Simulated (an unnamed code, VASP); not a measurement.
# One calculation of TiC, two programs

INCAR

```
SYSTEM = TiC
ALGO = Normal ; EDIFF = 1E-6
EDIFFG = -0.01 ; ENCUT = 600
GGA = PS ; IBRION = 2
ISIF = 3 ; ISMEAR = -1
LASPH = .TRUE. ; LCHARG = .FALSE.
LREAL = .FALSE. ; LWAVE = .FALSE.
NELM = 100 ; NSW = 80
PREC = Accurate ; SIGMA = 0.1
```

Contents of KPOINTS:

```
k-points
0
G
  13 13 13
  0 0 0
```

Contents of POSCAR:

```
TiC
1.0
    0.0000000000      2.1593000000      2.1593000000
    2.1593000000      0.0000000000      2.1593000000
    2.1593000000      2.1593000000      0.0000000000
Ti C
1 1
Direct
    0.0000000000      0.0000000000      0.0000000000
    0.5000000000      0.5000000000      0.5000000000
```

Input for the unnamed code:

```yaml
crystal:
  lattice:
    - [0.0, 2.1593, 2.1593]
    - [2.1593, 0.0, 2.1593]
    - [2.1593, 2.1593, 0.0]
  atoms:
    - { symbol: Ti, position: [0.0, 0.0, 0.0] }
    - { symbol: C, position: [0.5, 0.5, 0.5] }
  symmetry: { tolerance: 0.0003 }
hamiltonian:
  xc: pbesol
  pseudopotentials: { kind: paw, paw: { folder: soft_1 } }
basis:
  ecutwfc: 420
magnetization:
  spin_polarized: false
scf:
  occupations: { method: fermi_dirac, width: 0.1 }
kpoints:
  mp_grid: { grid: [13, 13, 13], shift: [0, 0, 0] }
output:
  forces: true
  stress: true
  eigenvalues: true
relax:
  max_steps: 60
  cell: {}
```

Alike in both runs: task relaxation of cell and atoms; functional PBEsol; k mesh 13 × 13 × 13; occupations fermi-dirac, width 0.1 eV; no spin polarisation.

|  | VASP | unnamed code |
| --- | --- | --- |
| version | VASP 6.6.1 | unnamed code |
| potentials or method | VASP PAW PBE potentials, release 64 (Ti_sv, C) | PAW plane waves |
| plane-wave cutoff (eV) | 600 | 420 |
| valence electrons in the cell | 16 | 16 |

VASP gave:

- gap on the k mesh at the Fermi level, each at its own relaxed structure (eV): none
- relaxed volume (Å³/atom): 9.90
- relaxed length of the cell vector where the two differ most in proportion (Å): 3.037

Task: Estimate the unnamed code's values.

Result: gap on the k mesh at the Fermi level, each at its own relaxed structure (eV): none; relaxed volume (Å³/atom): 9.89; relaxed length of the cell vector where the two differ most in proportion (Å): 3.036.

VASP's potentials were made for PBE, not for PBEsol, and the unnamed code warns of the same on its side. A gap of «none» marks a metal or a gap that the smearing closes.

How long it took:

|  | unnamed code | VASP |
| --- | --- | --- |
| wall time | 4.1 s | not given |
| run on | 2 threads | 1 core |
| processor | Arm Neoverse V1 | Intel Xeon 6975P-C (Granite Rapids) |
| launch command | `dft run input.yaml --threads 2 --pin off --max-ram 5632MiB --backend cpu --events-out ev --progress --plain --runs-dir out` | `mpirun -np 1 vasp_std > vasp.out` |

Each time is that of a single run on a shared host, so it is rough. The unnamed code's time covers its whole relaxation, of 4 steps. The unnamed code was a development build. These times show the scale of the cost.
